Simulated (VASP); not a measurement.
# EuO (Fm-3m) in VASP: single point with PBE

Aim: the single point of EuO with PBE.

Everything below comes from runs of VASP 6.6.1. Logs are shortened: lines on timing, memory, paths and dates and some standing lists are left out, and cuts for length are marked.

### 1 The cell of the first run

Symmetry: Fm-3m, No. 225, cubic system. Conventional cell: a = 5.144 Å, b = 5.144 Å, c = 5.144 Å, α = 90.00°, β = 90.00°, γ = 90.00°. Within 3.4 Å of Eu (site symmetry m-3m) lie 6 O at 2.57 Å. Within 3.4 Å of O (site symmetry m-3m) lie 6 Eu at 2.57 Å.

### 2 Single point, PBE, collinear spin, ferromagnetic start

INCAR

```
SYSTEM = EuO
  PREC = Accurate
  ENCUT = 600
  EDIFF = 1E-6
  ISMEAR = 0
  SIGMA = 0.05
  LREAL = .FALSE.
  LASPH = .TRUE.
  NELM = 200
  ALGO = Normal
  ISIF = 2
  LWAVE = .FALSE.
  LCHARG = .FALSE.
  ISPIN = 2
  MAGMOM = 7 0
  LORBIT = 11
  LMAXMIX = 6
  GGA = PE
  NBANDS = 22
  GGA_COMPAT = .FALSE.
```

KPOINTS

```
regular mesh
0
G
  12 12 12
  0 0 0
```

POSCAR

```
EuO
1.0
    0.0000000000      2.5719500000      2.5719500000
    2.5719500000      0.0000000000      2.5719500000
    2.5719500000      2.5719500000      0.0000000000
Eu O
1 1
Direct
    0.0000000000      0.0000000000      0.0000000000
    0.5000000000      0.5000000000      0.5000000000
```

Potentials or basis: VASP PAW PBE potentials, release 64 (Eu, O).

The run is started by

```bash
$ cat potpaw_PBE.64/Eu/POTCAR potpaw_PBE.64/O/POTCAR > POTCAR
$ mpirun -np 1 vasp_std > vasp.out
```

OUTCAR:

```text
SYSTEM = EuO
   PREC = Accurate
   ENCUT = 600
   EDIFF = 1E-6
   ISMEAR = 0
   LREAL = .FALSE.
   LASPH = .TRUE.
   NELM = 200
   ISIF = 2
   ISPIN = 2
   LORBIT = 11
   GGA = PE

 ion  position               nearest neighbor table
   1  0.000  0.000  0.000-   2 2.57   2 2.57   2 2.57   2 2.57   2 2.57   2 2.57
   2  0.500  0.500  0.500-   1 2.57   1 2.57   1 2.57   1 2.57   1 2.57   1 2.57

  LATTYP: Found a face centered cubic cell.
 ALAT       =     5.1439000000

  Lattice vectors:

 A1 = (   0.0000000000,   2.5719500000,   2.5719500000)
 A2 = (   2.5719500000,   0.0000000000,   2.5719500000)
 A3 = (   2.5719500000,   2.5719500000,   0.0000000000)

Analysis of symmetry for initial positions (statically):
=====================================================================
 Subroutine PRICEL returns:
 Original cell was already a primitive cell.

 Routine SETGRP: Setting up the symmetry group for a
 face centered cubic supercell.

 Subroutine GETGRP returns: Found 48 space group operations
 (whereof 48 operations were pure point group operations)
 out of a pool of 48 trial point group operations.

The static configuration has the point symmetry O_h .

Analysis of symmetry for dynamics (positions and initial velocities):
=====================================================================
 Subroutine PRICEL returns:
 Original cell was already a primitive cell.

 Routine SETGRP: Setting up the symmetry group for a
 face centered cubic supercell.

 Subroutine GETGRP returns: Found 48 space group operations
 (whereof 48 operations were pure point group operations)
 out of a pool of 48 trial point group operations.

The dynamic configuration has the point symmetry O_h .

Analysis of structural, dynamic, and magnetic symmetry:
=====================================================================
 Subroutine PRICEL returns:
 Original cell was already a primitive cell.

 Routine SETGRP: Setting up the symmetry group for a
 face centered cubic supercell.

 Subroutine GETGRP returns: Found 48 space group operations
 (whereof 48 operations were pure point group operations)
 out of a pool of 48 trial point group operations.

The overall configuration has the point symmetry O_h .

 Subroutine INISYM returns: Found 48 space group operations
 (whereof 48 operations are pure point group operations),
 and found     1 'primitive' translations

----------------------------------------------------------------------------------------

                                     Primitive cell

  volume of cell :      34.0265

  direct lattice vectors                    reciprocal lattice vectors
     0.000000000  2.571950000  2.571950000    -0.194405023  0.194405023  0.194405023
     2.571950000  0.000000000  2.571950000     0.194405023 -0.194405023  0.194405023
     2.571950000  2.571950000  0.000000000     0.194405023  0.194405023 -0.194405023

  length of vectors
     3.637286572  3.637286572  3.637286572     0.336719378  0.336719378  0.336719378

  position of ions in fractional coordinates (direct lattice)
     0.000000000  0.000000000  0.000000000
     0.500000000  0.500000000  0.500000000

  ion indices of the primitive-cell ions
   primitive index   ion index
                 1           1
                 2           2

----------------------------------------------------------------------------------------

 KPOINTS: regular mesh

Automatic generation of k-mesh.
 Grid dimensions read from file:
 generate k-points for:   12   12   12

 Generating k-lattice:

  Cartesian coordinates                     Fractional coordinates (reciprocal lattice)
    -0.016200419  0.016200419  0.016200419     0.083333333  0.000000000  0.000000000
     0.016200419 -0.016200419  0.016200419     0.000000000  0.083333333  0.000000000
     0.016200419  0.016200419 -0.016200419     0.000000000  0.000000000  0.083333333

  Length of vectors
     0.028059948  0.028059948  0.028059948

  Shift w.r.t. Gamma in fractional coordinates (k-lattice)
     0.000000000  0.000000000  0.000000000

 Subroutine IBZKPT returns following result:
 ===========================================

 Found     72 irreducible k-points:

 Following reciprocal coordinates:
            Coordinates               Weight
  0.000000  0.000000  0.000000      1.000000
  0.083333  0.000000  0.000000      8.000000
  0.166667  0.000000  0.000000      8.000000
  0.250000  0.000000  0.000000      8.000000
  0.333333  0.000000  0.000000      8.000000
  0.416667  0.000000  0.000000      8.000000
[... 16 lines left out ...]
  0.500000  0.166667  0.000000     24.000000
 -0.416667  0.166667  0.000000     24.000000
 [... further k-points ...]
   k-points           NKPTS =     72   k-points in BZ     NKDIM =     72   number of bands    NBANDS=     22
   number of dos      NEDOS =    301   number of ions     NIONS =      2
   total plane-waves  NPLWV =  27000
   dimension x,y,z NGX =    30 NGY =   30 NGZ =   30
   dimension x,y,z NGXF=    60 NGYF=   60 NGZF=   60
   ions per type =               1   1
   NGX,Y,Z   is equivalent  to a cutoff of  13.71, 13.71, 13.71 a.u.
   NGXF,Y,Z  is equivalent  to a cutoff of  27.42, 27.42, 27.42 a.u.
 SYSTEM =  EuO
   PREC   = accura    normal or accurate (medium, high low for compatibility)
   ISTART =      0    job   : 0-new  1-cont  2-samecut
   ICHARG =      2    charge: 1-file 2-atom 10-const
   ISPIN  =      2    spin polarized calculation?
   LNONCOLLINEAR =      F non collinear calculations
   LSORBIT =      F    spin-orbit coupling
   LASPH  =      T    aspherical Exc in radial PAW
   ENCUT  =  600.0 eV  44.10 Ry    6.64 a.u.   7.26  7.26  7.26*2*pi/ulx,y,z
   NELM   =    200;   NELMIN=  2; NELMDL= -5     # of ELM steps
   EDIFF  = 0.1E-05   stopping-criterion for ELM
   LREAL  =      F    real-space projection
   EDIFFG = 0.1E-04   stopping-criterion for IOM
   NSW    =      0    number of steps for IOM
   IBRION =     -1    ionic relax: 0-MD 1-quasi-New 2-CG
   NFREE  =      0    steps in history (QN), initial steepest desc. (CG)
   ISIF   =      2    stress and relaxation
   ISYM   =      2    0-nonsym 1-usesym 2-fastsym
   POTIM  = 0.5000    time-step for ionic-motion
   TEBEG  =    0.0;   TEEND  =   0.0 temperature during run
   PSTRESS=    0.0 pullay stress
   NELECT =      23.0000    total number of electrons
   NUPDOWN=      -1.0000    fix difference up-down
   EMIN   =  10.00;   EMAX   =-10.00  energy-range for DOS
   EFERMI =   0.00;   METHOD = LEGACY
   ISMEAR =     0;   SIGMA  =   0.05  broadening in eV -4-tet -1-fermi 0-gaus
   EFERMI_NEDOS =   21; number of points for ismear=-14 and -15
   IALGO  =     38    algorithm
   IMIX   =      4    mixing-type and parameters
     AMIX     =   0.40;   BMIX     =  1.00
     AMIX_MAG =   1.60;   BMIX_MAG =  1.00
  volume/ion in A,a.u.               =      17.01       114.81
  Fermi-wavevector in a.u.,A,eV,Ry     =   1.436740  2.715045 28.085452  2.064223
  Thomas-Fermi vector in A             =   2.555895
   LORBIT       =     11    0 simple, 1 ext, 2 COOP (PROOUT), +10 PAW based schemes
   GGA     = PE    functional components
   LHFCALC =     F    Hartree Fock is set to
   AEXX    =    0.0000 exact exchange contribution
   IVDW    =     0    specifies the selected vdW correction
   LEPSILON=     F    determine dielectric tensor
   LRPA    =     F    only Hartree local field effects (RPA)
 spin polarized calculation
 Gauss-broadening in eV      SIGMA  =   0.05
  energy-cutoff  :      600.00
  volume of cell :       34.03
 maximum number of plane-waves:      1158
 NGX is ok and might be reduce to    30
   NGX = 15   NGY = 15   NGZ = 15

 number of electron      22.9999999 magnetization       6.9731069

 Free energy of the ion-electron system (eV)
  ---------------------------------------------------
  ext. energy  EPLUGINS =         0.00000000
  ---------------------------------------------------
  free energy    TOTEN  =       -22.02029237 eV

  energy without entropy =      -22.01877883  energy(sigma->0) =      -22.01953560

 E-fermi :   4.6942     XC(G=0): -10.8627

 val. band max:        4.6849774278   @ k =   0.5000   0.4167   0.0000
 cond. band min:       4.7049541388   @ k =   0.5000   0.4167   0.0000
 fundamental gap:      0.0199767110
 Fermi energy:         4.6941796167

 spin component 1

 k-point     1 :       0.0000    0.0000    0.0000
  band No.  band energies     occupation
      1     -36.8224      1.00000
      2     -15.2236      1.00000
      3     -15.2236      1.00000
      4     -15.2236      1.00000
      5     -14.0348      1.00000
      6       0.8315      1.00000
[... 14 lines left out ...]
     21       8.5520      0.00000
     22      13.7481      0.00000
[... 552 lines left out ...]
  band No.  band energies     occupation
      1     -36.7212      1.00000
      2     -16.7306      1.00000
      3     -15.5135      1.00000
      4     -15.3505      1.00000
      5     -12.8095      1.00000
      6      -0.9699      1.00000
[... 14 lines left out ...]
     21      13.0713      0.00000
     22      14.3127      0.00000

 [... further k-points ...]

 spin component 2

 k-point     1 :       0.0000    0.0000    0.0000
  band No.  band energies     occupation
      1     -33.7677      1.00000
      2     -14.1189      1.00000
      3     -12.9234      1.00000
      4     -12.9234      1.00000
      5     -12.9234      1.00000
      6       0.8982      1.00000
[... 14 lines left out ...]
     21       9.6719      0.00000
     22      15.6966      0.00000
[... 552 lines left out ...]
  band No.  band energies     occupation
      1     -33.6370      1.00000
      2     -15.5125      1.00000
      3     -13.2784      1.00000
      4     -13.0655      1.00000
      5     -11.9584      1.00000
      6      -0.6972      1.00000
[... 14 lines left out ...]
     21      14.4893      0.00000
     22      15.6219      0.00000

 [... further k-points ...]

------------------------ aborting loop because EDIFF is reached ----------------------------------------

  FORCE on cell =-STRESS in cart. coord.  units (eV):
  Direction    XX          YY          ZZ          XY          YZ          ZX
  --------------------------------------------------------------------------------------
  -------------------------------------------------------------------------------------
  Total       -0.9422277     -0.9422277     -0.9422277      0.0000000      0.0000000      0.0000000
  in kB      -44.3658576    -44.3658576    -44.3658576      0.0000000      0.0000000      0.0000000
  external PRESSURE =     -44.3658576 kB  Pullay stress =       0.0000000 kB

 VOLUME and BASIS-vectors are now :
 -----------------------------------------------------------------------------
  energy-cutoff  :      600.00
  volume of cell :       34.03
      direct lattice vectors                 reciprocal lattice vectors
     0.000000000  2.571950000  2.571950000    -0.194405023  0.194405023  0.194405023
     2.571950000  0.000000000  2.571950000     0.194405023 -0.194405023  0.194405023
     2.571950000  2.571950000  0.000000000     0.194405023  0.194405023 -0.194405023

 POSITION                                       TOTAL-FORCE (eV/Angst)
 -----------------------------------------------------------------------------------
      0.00000      0.00000      0.00000         0.000000      0.000000      0.000000
      2.57195      2.57195      2.57195        -0.000000     -0.000000     -0.000000
 -----------------------------------------------------------------------------------
    total drift:                                0.000000      0.000000      0.000000

  FREE ENERGIE OF THE ION-ELECTRON SYSTEM (eV)
  ---------------------------------------------------
  free  energy   TOTEN  =       -22.0202923732 eV

  energy  without entropy=      -22.0187788277  energy(sigma->0) =      -22.01953560

 total charge

# of ion       s       p       d       f       tot
--------------------------------------------------
    1        2.031   5.763   0.389   6.617  14.801
    2        1.551   3.393   0.000   0.000   4.944
--------------------------------------------------
tot          3.582   9.156   0.389   6.617  19.745

 magnetization (x)

# of ion       s       p       d       f       tot
--------------------------------------------------
    1       -0.012  -0.106   0.142   6.566   6.590
    2       -0.004  -0.093   0.000   0.000  -0.097
--------------------------------------------------
tot         -0.016  -0.200   0.142   6.566   6.493
```

Run time: 1.7 min. Hardware: 1 thread of AMD EPYC 9R45 (Zen 5), shared host; peak memory 0.25 GiB.

Results:

```yaml
Free_energy: -22.0203 eV
Pressure: -4.4 GPa
Band_gap_on_the_k_mesh: zero (filled and empty bands overlap)
Net_moment: 6.97 μB per cell
Site_moments: Eu +6.59; O -0.10 μB
Valence_electrons_inside_the_program's_atomic_spheres: Eu 14.80; O 4.94
```

Caveat: spin-orbit coupling is left out, which moves the levels of the heavy elements; a cell with one magnetic atom can't hold antiferromagnetic order, which such compounds often take; without U or exact exchange the f levels are misplaced, which can close gaps and shift moments and volumes.
